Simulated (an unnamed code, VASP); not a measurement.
## SiC in VASP and in the unnamed code

```xyz
2
Lattice="0.0000 2.3617 1.8421 2.3617 0.0000 1.8421 2.3617 2.3617 0.0000" Properties=species:S:1:pos:R:3 pbc="T T T"
Si    0.0000    0.0000    0.0000
C     3.5426    3.5426    2.7632
```

Alike in both runs: task single point; functional r2SCAN; k mesh 12 × 12 × 12; occupations gaussian, width 0.05 eV; no spin polarisation.

|  | VASP | unnamed code |
| --- | --- | --- |
| version | VASP 6.6.1 | unnamed code |
| potentials or method | VASP PAW PBE potentials, release 64 (Si, C) | scalar-relativistic, plane waves, PAW |
| plane-wave cutoff (eV) | 520 | 500 |
| valence electrons in the cell | 8 | 8 |

|  | VASP | unnamed code | unnamed code less VASP |
| --- | --- | --- | --- |
| gap on the k mesh at the Fermi level (eV) | none | none | - |
| pressure (GPa) | -3.9 | -3.8 | +0.13 |
| traceless stress, the component that is largest in VASP (GPa) | 29.61 | 29.43 | -0.178 |

VASP's potentials were made for PBE, not for r2SCAN. A gap of «none» marks a metal or a gap that the smearing closes.

Time and hardware:

|  | VASP | unnamed code |
| --- | --- | --- |
| wall time | not given | 4.9 s |
| run on | 1 core | 1 thread |
| processor | Intel Xeon 6975P-C (Granite Rapids) | Intel Xeon at 2.7 GHz |
| launch command | `mpirun -np 1 vasp_std > vasp.out` | `dft run input.yaml --threads 1 --pin off --max-ram 2560MiB --backend cpu --events-out ev --progress --plain --runs-dir out` |

Each run was timed once on a shared host, so it is rough. A time includes anything else that the run computed. The unnamed code was a development build.
